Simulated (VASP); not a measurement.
Wanted: the native input for a VASP 6.6.1 run.

* Task: single point
* Functional: LDA
* Potentials or basis: VASP PAW LDA potentials, release 64 (Ti_sv, H)
* Cutoff: 520 eV
* k mesh: 8 × 8 × 5
* Occupations: fermi-dirac, width 0.05 eV
* Spin: no spin polarisation
* Dipole correction: no
* Further INCAR settings: ALGO = Normal; EDIFF = 1e-06; NBANDS = 21

The structure of TiH lies in POSCAR:

```
TiH
1.0
    2.9474928546      0.0000000000      0.0000000000
    0.0000000000      2.9474928546      0.0000000000
    0.0000000000      0.0000000000      4.5681404800
Ti H
2 2
Direct
    0.4875000000      0.0000000000      0.4937500000
    0.0000000000      0.5000000000      0.0000000000
    0.0125000000      0.0000000000      0.2562500000
    0.0000000000      0.0000000000      0.7500000000
```

This cell differs from its parent crystal: shortest bond scaled by 0.95.

One way to write it, as run:

INCAR

```
SYSTEM = TiH
  PREC = Accurate
  ENCUT = 520
  EDIFF = 1E-6
  ISMEAR = -1
  SIGMA = 0.05
  LREAL = .False.
  LASPH = .True.
  NELM = 80
  ALGO = Normal
  ISIF = 2
  LWAVE = .False.
  LCHARG = .False.
  GGA = CA
  NBANDS = 21
```

KPOINTS

```
regular mesh
0
Gamma
  8 8 5
  0 0 0
```

Potentials or basis: VASP PAW LDA potentials, release 64 (Ti_sv, H).

Command:

```bash
$ cat potpaw_LDA.64/Ti_sv/POTCAR potpaw_LDA.64/H/POTCAR > POTCAR
$ mpirun -np 1 vasp_std > vasp.out
```

Results of the run:

| Property | Result |
| --- | --- |
| Pressure | -6.4 GPa |
| Largest force | 0.763 eV/Å |
| Band gap on the k mesh | zero (band 13 reaches 7.59 eV, above the bottom of band 14 at 7.18 eV) |

Caveat: the cell differs from its parent crystal (shortest bond scaled by 0.95).

Wall time 28 s on 1 thread of Intel(R) Xeon(R) 6975P-C (Granite Rapids), with other jobs on the host, peak memory 0.19 GiB.
